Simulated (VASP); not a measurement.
A run of VASP 6.6.1:

File INCAR:

```
SYSTEM = Mg3PtN
ALGO     = Normal         ! electronic algorithm
EDIFF    = 1E-6           ! SCF threshold, eV
ENCUT    = 600            ! plane-wave cutoff, eV
GGA      = PE             ! functional
GGA_COMPAT= .False.      
ISIF     = 2              ! what is computed and relaxed
ISMEAR   = -1             ! smearing method
LASPH    = .True.         ! aspherical terms in the spheres
LCHARG   = .True.         ! write CHGCAR
LELF     = .True.         ! ELF
LREAL    = .False.        ! projectors in reciprocal space
LVHAR    = .True.       
LWAVE    = .False.        ! write WAVECAR
NBANDS   = 18             ! bands
NELM     = 120            ! most SCF steps
PREC     = Accurate       ! precision mode
SIGMA    = 0.1            ! smearing width, eV
```

File KPOINTS:

```
k-points
0
Gamma
  8 8 8
  0 0 0
```

The input POSCAR:

```
Mg3PtN
1.0
    4.2082688114      0.0000000000      0.0000000000
    0.0000000000      4.2082688114      0.0000000000
    0.0000000000      0.0000000000      4.2082688114
Pt Mg N
1 3 1
Direct
    0.0000000000      0.0000000000      0.0000000000
    0.0000000000      0.5000000000      0.5000000000
    0.5000000000      0.0000000000      0.5000000000
    0.5000000000      0.5000000000      0.0000000000
    0.5000000000      0.5000000000      0.5000000000
```

Potentials or basis: VASP PAW PBE potentials, release 64 (Pt, Mg, N).

Run with:

```sh
$ cat potpaw_PBE.64/Pt/POTCAR potpaw_PBE.64/Mg/POTCAR potpaw_PBE.64/N/POTCAR > POTCAR
$ mpirun -np 1 vasp_std > vasp.out
```

Hardware: 1 thread of Intel Xeon 8481C, on a shared host.

Estimate the wall time of this run.

Run time: 120 s on 1 thread of Intel Xeon 8481C, with other jobs on the host, peak memory 0.24 GiB. Counts: scf iterations 15, k points 35.
